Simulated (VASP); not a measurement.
Crystal: RbIr.

```xyz
2
Lattice="0.0000 3.2008 3.2008 3.2008 0.0000 3.2008 3.2008 3.2008 0.0000" Properties=species:S:1:pos:R:3 pbc="T T T"
Rb    0.0000    0.0000    0.0000
Ir    3.2008    3.2008    3.2008
```

Base run:

| Quantity | Value |
| --- | --- |
| Program | VASP 6.6.1 |
| Functional | PBE |
| Dispersion | D4 |
| Potentials or basis | VASP PAW PBE potentials, release 64 (Rb_sv, Ir) |
| Cutoff | 500 eV |
| k mesh | 5 × 5 × 5 |
| Occupations | fermi-dirac, width 0.1 eV |
| Spin | no spin polarisation |

Its results: band gap on the k mesh zero (bands 9 and 10 overlap by 0.63 eV); pressure 0.9 GPa.

The run is repeated on the same cell with these changes: dispersion from D4 to none; occupations from fermi-dirac, width 0.1 eV to gaussian, width 0.005 eV. What comes out?

Band gap on the k mesh zero (bands 9 and 10 overlap by 0.62 eV); pressure 1.3 GPa.

Caveats: spin-orbit coupling is left out, which moves the levels of the heavy elements.

Wall time of the runs with 2 atoms in the input: PBE single point, 15 s on one MPI rank of Intel Xeon 8481C; PBE+D4 single point, 27 s on one MPI rank of Intel Xeon (Emerald Rapids). The times give a sense of scale, and aren't a controlled comparison. The hosts were shared with other jobs.
